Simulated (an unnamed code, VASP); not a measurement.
## One calculation of GaAs, two programs

```
CELL_PARAMETERS angstrom
0.00000 2.72766 2.91916
2.72766 0.00000 2.91916
2.72766 2.72766 0.00000
ATOMIC_POSITIONS crystal
Ga 0.00000 0.00000 0.00000
As 0.25000 0.25000 0.25000
```

Alike in both runs: task single point; functional HSE06; k mesh 6 × 6 × 6; no spin polarisation.

```csv
,VASP,unnamed code
version,VASP 6.6.1,unnamed code
potentials or method,"VASP PAW PBE potentials, release 64 (Ga_d, As)","scalar-relativistic, plane waves, PAW"
plane-wave cutoff (eV),400,420
occupations,"gaussian, width 0.01 eV",fixed
valence electrons in the cell,18,28
```

|  | VASP | unnamed code | unnamed code less VASP |
| --- | --- | --- | --- |
| gap on the k mesh at the Fermi level (eV) | 1.56 | 1.56 | +0.001 |
| least direct gap on the mesh (eV) | 1.56 | 1.56 | +0.001 |

VASP's potentials hold 18 valence electrons a cell and the unnamed code's 28, so a difference there can come from the potentials and not from the codes.

Cost of the runs:

|  | VASP | unnamed code |
| --- | --- | --- |
| wall time | not given | 32 s |
| run on | 1 core | 4 threads |
| processor | Intel Xeon 8259CL | Intel Xeon 6975P-C (Granite Rapids) |
| launch command | `mpirun -np 1 vasp_std > vasp.out` | `dft run input.yaml --threads 4 --pin off --max-ram 8192MiB --backend cpu --events-out ev --progress --plain --runs-dir out` |

Each run was timed once on a host shared with other jobs, which can slow it. A run may also have computed things that aren't shown. The unnamed code was a development build. These times show the scale of the cost.
